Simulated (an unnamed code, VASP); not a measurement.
Two plane-wave programs on HfN

File INCAR:

```
  PREC = Accurate
  ENCUT = 520
  EDIFF = 1E-6
  ISMEAR = -1
  SIGMA = 0.08
  LREAL = False
  LASPH = True
  NELM = 60
  ALGO = Normal
  ISIF = 2
  LWAVE = False
  LCHARG = False
  GGA = CA
  NBANDS = 32
```

KPOINTS

```
regular mesh
0
Gamma
  13 13 1
```

File POSCAR:

```
HfN
1.0
    3.1594338975      0.0000000000      0.0000000000
    0.0000000000      3.1594338975      0.0000000000
    0.0000000000      0.0000000000     20.4681000000
Hf N
3 3
Direct
    0.2500000000      0.2500000000      0.3967978346
    0.7500000000      0.7500000000      0.4999999967
    0.2500000000      0.2500000000      0.6032021721
    0.7500000000      0.7500000000      0.3870498990
    0.2500000000      0.2500000000      0.5000000025
    0.7500000000      0.7500000000      0.6129500951
```

Input for the unnamed code:

```yaml
crystal:
  lattice:
    - [3.1594338975, 0.0, 0.0]
    - [0.0, 3.1594338975, 0.0]
    - [0.0, 0.0, 20.4681]
  atoms:
    - { symbol: Hf, position: [0.25, 0.25, 0.3967978346] }
    - { symbol: "N", position: [0.75, 0.75, 0.387049899] }
    - { symbol: Hf, position: [0.75, 0.75, 0.4999999967] }
    - { symbol: "N", position: [0.25, 0.25, 0.5000000025] }
    - { symbol: Hf, position: [0.25, 0.25, 0.6032021721] }
    - { symbol: "N", position: [0.75, 0.75, 0.6129500951] }
kpoints:
  mp_grid: { grid: [13, 13, 1] }
scf:
  occupations: { method: fermi_dirac, width: 0.08 }
hamiltonian:
  xc: lda
  pseudopotentials: { kind: paw }
output:
  forces: true
  stress: true
  eigenvalues: true
  core_levels:
    shells: { Hf: ["4f"] }
    counted_from: fermi_level
    add_spin: false
```

Alike in both runs: task single point; functional LDA; k mesh 13 × 13 × 1; occupations fermi-dirac, width 0.08 eV; no spin polarisation.

|  | VASP | unnamed code |
| --- | --- | --- |
| version | VASP 6.6.1 | unnamed code |
| potentials or method | VASP PAW LDA potentials, release 64 (Hf_pv, N) | PAW with the unnamed code's default frozen-core files, scalar-relativistic |
| plane-wave cutoff (eV) | 520 | 420 |
| valence electrons in the cell | 45 | 93 |

```tsv
	VASP	unnamed code	unnamed code less VASP
rms of the force components (eV/Å)	0.018	0.001	-0.0161
```

LDA's correlation is that of Perdew and Zunger in VASP and of Perdew and Wang (1992) in the unnamed code. VASP's potentials hold 45 valence electrons a cell and the unnamed code's 93, so a difference there can come from the potentials and not from the codes.

Neither program's run includes spin-orbit coupling.

Run times:

- unnamed code: 31 s of wall time on 2 threads of an Intel Xeon 6975P-C (Granite Rapids), started by `dft run input.yaml --threads 2 --pin off --max-ram 4096MiB --backend cpu --events-out ev --progress --plain --runs-dir out`.

Each time is that of a single run on a shared host, so it is rough. A time includes anything else that the run computed. The unnamed code was a development build. These times show the scale of the cost.
